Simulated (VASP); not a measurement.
# Si4Se3 (I4mm) in VASP: relaxation of cell and atoms with PBE

Aim: the relaxation of cell and atoms of Si4Se3 with PBE.

Everything below comes from runs of VASP 6.6.1. Logs are shortened: lines on timing, memory, paths and dates and some standing lists are left out, and cuts for length are marked.

## Step 1: The cell of the first run

The structure is tetragonal, space group I4mm (No. 107). The conventional cell has a = 7.162 Å, b = 7.162 Å, c = 7.215 Å, α = 90.00°, β = 90.00°, γ = 90.00°. Si (site symmetry m) has 2 Si at 2.40 Å and 3 Se at 2.47 to 2.76 Å within 3.2 Å. Within 3.3 Å of Se (site symmetry 2mm) lie 4 Si at 2.47 to 2.76 Å. Within 3.7 Å of Se (site symmetry 4mm) lie 4 Si at 2.62 Å and 4 Se at 3.60 Å.

The cell was generated, and may not be a known phase.

## Step 2: Relaxation of cell and atoms, PBE

The input, INCAR:

```
SYSTEM = Si4Se3
PREC = Accurate
ENCUT = 600
EDIFF = 1E-7
ISMEAR = 0
SIGMA = 0.1
LREAL = .FALSE.
LASPH = .TRUE.
NELM = 100
ALGO = Normal
ISIF = 3
LWAVE = .FALSE.
LCHARG = .FALSE.
GGA = PE
IBRION = 2
NSW = 100
EDIFFG = -0.01
```

The input, KPOINTS:

```
regular mesh
0
G
  6 6 6
  0 0 0
```

The input, POSCAR:

```
Si4Se3
1.0
   -3.5808140342      3.5808140342      3.6076052938
    3.5808140342     -3.5808140342      3.6076052938
    3.5808140342      3.5808140342     -3.6076052938
Si Se
4 3
Direct
    0.9050235345      0.1416597791      0.2366362445
    0.9050235345      0.6683872900      0.7633637555
    0.1416597791      0.9050235345      0.2366362445
    0.6683872900      0.9050235345      0.7633637555
    0.6844518688      0.1844518688      0.5000000000
    0.1844518688      0.6844518688      0.5000000000
    0.6274147843      0.6274147843      0.0000000000
```

Potentials or basis: VASP PAW PBE potentials, release 64 (Si, Se).

On the command line:

```sh
$ cat potpaw_PBE.64/Si/POTCAR potpaw_PBE.64/Se/POTCAR > POTCAR
$ mpirun -np 1 vasp_std > vasp.out
```

OUTCAR:

```text
SYSTEM = Si4Se3
   PREC = Accurate
   ENCUT = 600
   EDIFF = 1E-7
   ISMEAR = 0
   LREAL = .FALSE.
   LASPH = .TRUE.
   NELM = 100
   ISIF = 3
   GGA = PE
   IBRION = 2
   NSW = 100
   EDIFFG = -0.01

 ion  position               nearest neighbor table
   1  0.905  0.142  0.237-   4 2.40   3 2.40   5 2.47   7 2.62   6 2.76
   2  0.905  0.668  0.763-   3 2.40   4 2.40   5 2.47   7 2.62   6 2.76
   3  0.142  0.905  0.237-   2 2.40   1 2.40   6 2.47   7 2.62   5 2.76
   4  0.668  0.905  0.763-   1 2.40   2 2.40   6 2.47   7 2.62   5 2.76
   5  0.684  0.184  0.500-   1 2.47   2 2.47   3 2.76   4 2.76
   6  0.184  0.684  0.500-   3 2.47   4 2.47   1 2.76   2 2.76
   7  0.627  0.627  0.000-   2 2.62   4 2.62   3 2.62   1 2.62

  LATTYP: Found a body centered tetragonal cell.
 ALAT       =     7.1616280684
 C/A-ratio  =     1.0074818908

  Lattice vectors:

 A1 = (  -3.5808140342,   3.5808140342,   3.6076052938)
 A2 = (   3.5808140342,  -3.5808140342,   3.6076052938)
 A3 = (   3.5808140342,   3.5808140342,  -3.6076052938)

Analysis of symmetry for initial positions (statically):
=====================================================================
 Subroutine PRICEL returns:
 Original cell was already a primitive cell.

 Routine SETGRP: Setting up the symmetry group for a
 body centered tetragonal supercell.

 Subroutine GETGRP returns: Found  8 space group operations
 (whereof  8 operations were pure point group operations)
 out of a pool of 16 trial point group operations.

The static configuration has the point symmetry C_4v.

Analysis of symmetry for dynamics (positions and initial velocities):
=====================================================================
 Subroutine PRICEL returns:
 Original cell was already a primitive cell.

 Routine SETGRP: Setting up the symmetry group for a
 body centered tetragonal supercell.

 Subroutine GETGRP returns: Found  8 space group operations
 (whereof  8 operations were pure point group operations)
 out of a pool of 16 trial point group operations.

The dynamic configuration has the point symmetry C_4v.

 Subroutine INISYM returns: Found  8 space group operations
 (whereof  8 operations are pure point group operations),
 and found     1 'primitive' translations

----------------------------------------------------------------------------------------

                                     Primitive cell

  volume of cell :     185.0302

  direct lattice vectors                    reciprocal lattice vectors
    -3.580814034  3.580814034  3.607605294     0.000000000  0.139633054  0.138596093
     3.580814034 -3.580814034  3.607605294     0.139633054  0.000000000  0.138596093
     3.580814034  3.580814034 -3.607605294     0.139633054  0.139633054  0.000000000

  length of vectors
     6.217658261  6.217658261  6.217658261     0.196739083  0.196739083  0.197470959

  position of ions in fractional coordinates (direct lattice)
     0.905023535  0.141659779  0.236636244
     0.905023535  0.668387290  0.763363756
     0.141659779  0.905023535  0.236636244
     0.668387290  0.905023535  0.763363756
     0.684451869  0.184451869  0.500000000
     0.184451869  0.684451869  0.500000000
     0.627414784  0.627414784  0.000000000

  ion indices of the primitive-cell ions
   primitive index   ion index
                 1           1
                 2           2
                 3           3
                 4           4
                 5           5
                 6           6
                 7           7

----------------------------------------------------------------------------------------

 KPOINTS: regular mesh

Automatic generation of k-mesh.
 Grid dimensions read from file:
 generate k-points for:    6    6    6

 Generating k-lattice:

  Cartesian coordinates                     Fractional coordinates (reciprocal lattice)
     0.000000000  0.023272176  0.023099349     0.166666667  0.000000000 -0.000000000
     0.023272176  0.000000000  0.023099349     0.000000000  0.166666667 -0.000000000
     0.023272176  0.023272176  0.000000000     0.000000000  0.000000000  0.166666667

  Length of vectors
     0.032789847  0.032789847  0.032911826

  Shift w.r.t. Gamma in fractional coordinates (k-lattice)
     0.000000000  0.000000000  0.000000000

 Subroutine IBZKPT returns following result:
 ===========================================

 Found     30 irreducible k-points:

 Following reciprocal coordinates:
            Coordinates               Weight
  0.000000  0.000000  0.000000      1.000000
  0.166667 -0.000000  0.000000      8.000000
  0.333333 -0.000000  0.000000      8.000000
  0.500000 -0.000000  0.000000      4.000000
  0.166667  0.166667  0.000000      8.000000
  0.333333  0.166667  0.000000     16.000000
[... 16 lines left out ...]
 -0.333333 -0.333333  0.166667      8.000000
 -0.166667 -0.333333  0.166667      8.000000
 [... further k-points ...]
   k-points           NKPTS =     30   k-points in BZ     NKDIM =     30   number of bands    NBANDS=     21
   number of dos      NEDOS =    301   number of ions     NIONS =      7
   total plane-waves  NPLWV = 125000
   dimension x,y,z NGX =    50 NGY =   50 NGZ =   50
   dimension x,y,z NGXF=   100 NGYF=  100 NGZF=  100
   ions per type =               4   3
   NGX,Y,Z   is equivalent  to a cutoff of  13.37, 13.37, 13.37 a.u.
   NGXF,Y,Z  is equivalent  to a cutoff of  26.74, 26.74, 26.74 a.u.
 SYSTEM =  Si4Se3
   PREC   = accura    normal or accurate (medium, high low for compatibility)
   ISTART =      0    job   : 0-new  1-cont  2-samecut
   ICHARG =      2    charge: 1-file 2-atom 10-const
   ISPIN  =      1    spin polarized calculation?
   LNONCOLLINEAR =      F non collinear calculations
   LSORBIT =      F    spin-orbit coupling
   LASPH  =      T    aspherical Exc in radial PAW
   ENCUT  =  600.0 eV  44.10 Ry    6.64 a.u.  12.42 12.42 12.42*2*pi/ulx,y,z
   NELM   =    100;   NELMIN=  2; NELMDL= -5     # of ELM steps
   EDIFF  = 0.1E-06   stopping-criterion for ELM
   LREAL  =      F    real-space projection
   EDIFFG = -.1E-01   stopping-criterion for IOM
   NSW    =    100    number of steps for IOM
   IBRION =      2    ionic relax: 0-MD 1-quasi-New 2-CG
   NFREE  =      1    steps in history (QN), initial steepest desc. (CG)
   ISIF   =      3    stress and relaxation
   ISYM   =      2    0-nonsym 1-usesym 2-fastsym
   POTIM  = 0.5000    time-step for ionic-motion
   TEBEG  =    0.0;   TEEND  =   0.0 temperature during run
   PSTRESS=    0.0 pullay stress
   NELECT =      34.0000    total number of electrons
   NUPDOWN=      -1.0000    fix difference up-down
   EMIN   =  10.00;   EMAX   =-10.00  energy-range for DOS
   EFERMI =   0.00;   METHOD = LEGACY
   ISMEAR =     0;   SIGMA  =   0.10  broadening in eV -4-tet -1-fermi 0-gaus
   EFERMI_NEDOS =   21; number of points for ismear=-14 and -15
   IALGO  =     38    algorithm
   IMIX   =      4    mixing-type and parameters
     AMIX     =   0.40;   BMIX     =  1.00
     AMIX_MAG =   1.60;   BMIX_MAG =  1.00
  volume/ion in A,a.u.               =      26.43       178.38
  Fermi-wavevector in a.u.,A,eV,Ry     =   0.930723  1.758811 11.785974  0.866245
  Thomas-Fermi vector in A             =   2.057141
   LORBIT       =      0    0 simple, 1 ext, 2 COOP (PROOUT), +10 PAW based schemes
   GGA     = PE    functional components
   LHFCALC =     F    Hartree Fock is set to
   AEXX    =    0.0000 exact exchange contribution
   IVDW    =     0    specifies the selected vdW correction
   LEPSILON=     F    determine dielectric tensor
   LRPA    =     F    only Hartree local field effects (RPA)
 conjugate gradient relaxation of ions
 non-spin polarized calculation
 Gauss-broadening in eV      SIGMA  =   0.10
  energy-cutoff  :      600.00
  volume of cell :      185.03
 maximum number of plane-waves:      6214
 NGX is ok and might be reduce to    50

--------------------------------------- Ionic step        1  -------------------------------------------

 number of electron      34.0000000 magnetization

 Free energy of the ion-electron system (eV)
  ---------------------------------------------------
  ext. energy  EPLUGINS =         0.00000000
  ---------------------------------------------------
  free energy    TOTEN  =       -31.05681916 eV

  energy without entropy =      -31.04351640  energy(sigma->0) =      -31.05016778

------------------------ aborting loop because EDIFF is reached ----------------------------------------

  FORCE on cell =-STRESS in cart. coord.  units (eV):
  Direction    XX          YY          ZZ          XY          YZ          ZX
  --------------------------------------------------------------------------------------
  -------------------------------------------------------------------------------------
  Total       -0.0019898     -0.0019898      1.4324879      0.0000000      0.0000000      0.0000000
  in kB       -0.0172297     -0.0172297     12.4039211      0.0000000      0.0000000      0.0000000
  external PRESSURE =       4.1231539 kB  Pullay stress =       0.0000000 kB
[... 104 lines left out ...]
  FREE ENERGIE OF THE ION-ELECTRON SYSTEM (eV)
  ---------------------------------------------------
  free  energy   TOTEN  =       -31.0671401583 eV

  energy  without entropy=      -31.0539570986  energy(sigma->0) =      -31.06054863

[... ionic steps 4 to 10 ...]

--------------------------------------- Ionic step       11  -------------------------------------------

 number of electron      34.0000001 magnetization

------------------------ aborting loop because EDIFF is reached ----------------------------------------
[... 77 lines left out ...]
--------------------------------------- Ionic step       13  -------------------------------------------

 number of electron      34.0000000 magnetization

 Free energy of the ion-electron system (eV)
  ---------------------------------------------------
  ext. energy  EPLUGINS =         0.00000000
  ---------------------------------------------------
  free energy    TOTEN  =       -31.11809675 eV

  energy without entropy =      -31.10386201  energy(sigma->0) =      -31.11097938

 E-fermi :   3.6060     XC(G=0):  -8.2536

 val. band max:        3.5865896632   @ k =   0.3333   0.1667   0.0000
 cond. band min:       3.6312818254   @ k =   0.1667   0.1667   0.1667
 fundamental gap:      0.0446921621
 Fermi energy:         3.6060169396

 k-point     1 :       0.0000    0.0000    0.0000
  band No.  band energies     occupation
      1     -11.3406      2.00000
      2     -10.0253      2.00000
      3      -9.8137      2.00000
      4      -5.6269      2.00000
      5      -4.8015      2.00000
      6      -4.8015      2.00000
[... 565 lines left out ...]
     20       4.8593      0.00000
     21       5.6278      0.00000

 [... further k-points ...]

------------------------ aborting loop because EDIFF is reached ----------------------------------------

  FORCE on cell =-STRESS in cart. coord.  units (eV):
  Direction    XX          YY          ZZ          XY          YZ          ZX
  --------------------------------------------------------------------------------------
  -------------------------------------------------------------------------------------
  Total       -0.0003960     -0.0003960     -0.0045924      0.0000000      0.0000000      0.0000000
  in kB       -0.0033398     -0.0033398     -0.0387336      0.0000000      0.0000000      0.0000000
  external PRESSURE =      -0.0151377 kB  Pullay stress =       0.0000000 kB
[... 22 lines left out ...]
  FREE ENERGIE OF THE ION-ELECTRON SYSTEM (eV)
  ---------------------------------------------------
  free  energy   TOTEN  =       -31.1180967454 eV

  energy  without entropy=      -31.1038620095  energy(sigma->0) =      -31.11097938

 reached required accuracy - stopping structural energy minimisation
```

It took 11 min on 1 thread of Intel Xeon 6975P-C (Granite Rapids), shared host; peak memory 0.45 GiB.

Results:

```yaml
Free_energy: -31.1181 eV
Relaxed_volume: 27.14 Å³/atom
Relaxed_cell: a = 6.289 Å, b = 6.289 Å, c = 6.289 Å, α = 112.56°, β = 112.56°, γ = 103.45°
Space_group_after_relaxing_to_0.1_Å: I4mm (No. 107)
Energy_gained_by_relaxing: 8.8 meV/atom
Ionic_steps: 13
Pressure_after_relaxing: 0.0 GPa
Largest_force_after_relaxing: 0.008 eV/Å
Band_gap_on_the_k_mesh: zero (bands 17 and 18 overlap by 0.58 eV)
```

Forces in eV/Å, atoms in the order of the input:
```
Si   0.007  0.000 -0.002
Si  -0.007  0.000 -0.002
Si   0.000  0.007 -0.002
Si   0.000 -0.007 -0.002
Se   0.000  0.000  0.004
Se   0.000  0.000  0.004
Se   0.000  0.000  0.001
```

The path:
```tsv
step	energy change (eV)	largest force (eV/Å)	pressure (GPa)	volume (Å³)
1	0.0000	0.0822	0.41	185.03
2	-0.0095	0.1644	-0.14	186.85
3	-0.0103	0.2609	-0.36	187.59
4	-0.0186	0.2744	-0.29	187.50
5	-0.0361	0.3183	-0.03	187.17
6	-0.0295	0.3952	0.56	186.21
7	-0.0406	0.3418	0.21	186.85
8	-0.0495	0.2672	0.20	187.36
9	-0.0551	0.1484	0.20	188.17
10	-0.0591	0.1241	0.02	189.20
11	-0.0606	0.0972	-0.17	190.30
12	-0.0612	0.0287	0.05	189.86
13	-0.0613	0.0077	0.00	189.96
```

Final structure:
```yaml
crystal:
  lattice:
    - [-3.49140, 3.49140, 3.89588]
    - [3.49140, -3.49140, 3.89588]
    - [3.49140, 3.49140, -3.89588]
  atoms:
    - { symbol: Si, position: [0.89957, 0.14258, 0.24301] }
    - { symbol: Si, position: [0.89957, 0.65656, 0.75699] }
    - { symbol: Si, position: [0.14258, 0.89957, 0.24301] }
    - { symbol: Si, position: [0.65656, 0.89957, 0.75699] }
    - { symbol: Se, position: [0.68731, 0.18731, 0.50000] }
    - { symbol: Se, position: [0.18731, 0.68731, 0.50000] }
    - { symbol: Se, position: [0.64353, 0.64353, 0.00000] }
```

Levels at points of the mesh, in eV from the Fermi level:
```
           k point  band 15  band 16  band 17  band 18  band 19  band 20
(0.00, 0.00, 0.00)    -2.02    -2.02    -0.46     0.65     2.06     2.61
(0.50, 0.00, 0.00)    -2.32    -1.73    -0.26     0.58     1.55     1.68
(0.50, 0.50, 0.00)    -2.34    -1.65    -0.63     0.08     0.63     1.77
(0.50, 0.50, 0.50)    -2.50    -2.12    -2.12     0.66     0.66     0.96
```

The gap in the log of VASP goes by the Fermi energy; the results here count the filled bands.